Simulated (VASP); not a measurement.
Wanted: the native input for a VASP 6.6.1 run.

```yaml
Task: single point
Functional: LDA
Potentials_or_basis: VASP PAW LDA potentials, release 64 (Si, O)
Cutoff: 520 eV
k_mesh: 6 × 6 × 6
Occupations: gaussian, width 0.01 eV
Spin: no spin polarisation
Dipole_correction: no
Further_INCAR_settings: ALGO = Normal; EDIFF = 1e-06; NBANDS = 44
```

The structure of SiO2 lies in POSCAR:

```
SiO2
1.0
    0.0000000000      4.7162571100      7.3627753715
    2.3595806657      0.0000000000      7.3627753715
    2.3595806657      4.7162571100      0.0000000000
Si O
4 8
Direct
    0.9367689200      0.9367689200      0.5632310800
    0.6867689200      0.6867689200      0.3132310800
    0.3132310800      0.3132310800      0.6867689200
    0.5632310800      0.5632310800      0.9367689200
    0.0634396000      0.4365604000      0.0634396000
    0.4365604000      0.0634396000      0.4365604000
    0.8134396000      0.1865604000      0.8134396000
    0.1865604000      0.8134396000      0.1865604000
    0.1250000000      0.6250000000      0.6250000000
    0.6250000000      0.6250000000      0.6250000000
    0.6250000000      0.6250000000      0.1250000000
    0.6250000000      0.1250000000      0.6250000000
```

The input as run:

INCAR

```
PREC     = Accurate       # precision mode
ENCUT    = 520            # plane-wave cutoff, eV
EDIFF    = 1E-6           # SCF threshold, eV
ISMEAR   = 0              # smearing method
SIGMA    = 0.01           # smearing width, eV
LREAL    = False          # projectors in reciprocal space
LASPH    = True           # aspherical terms in the spheres
NELM     = 80             # most SCF steps
ALGO     = Normal         # electronic algorithm
ISIF     = 2              # what is computed and relaxed
LWAVE    = False          # write WAVECAR
LCHARG   = False          # write CHGCAR
GGA      = CA             # functional
NBANDS   = 44             # bands
```

KPOINTS

```
Automatic mesh
0
Gamma
  6 6 6
```

Potentials or basis: VASP PAW LDA potentials, release 64 (Si, O).

Command:

```console
$ cat potpaw_LDA.64/Si/POTCAR potpaw_LDA.64/O/POTCAR > POTCAR
$ mpirun -np 1 vasp_std > vasp.out
```

It gave:

The pressure is -1.1 GPa. The largest force is 0.038 eV/Å. The band gap on the k mesh is 5.53 eV.

It took 5.5 min on 1 thread of Intel(R) Xeon(R) Platinum 8488C (Sapphire Rapids), on a shared host, peak memory 0.44 GiB.
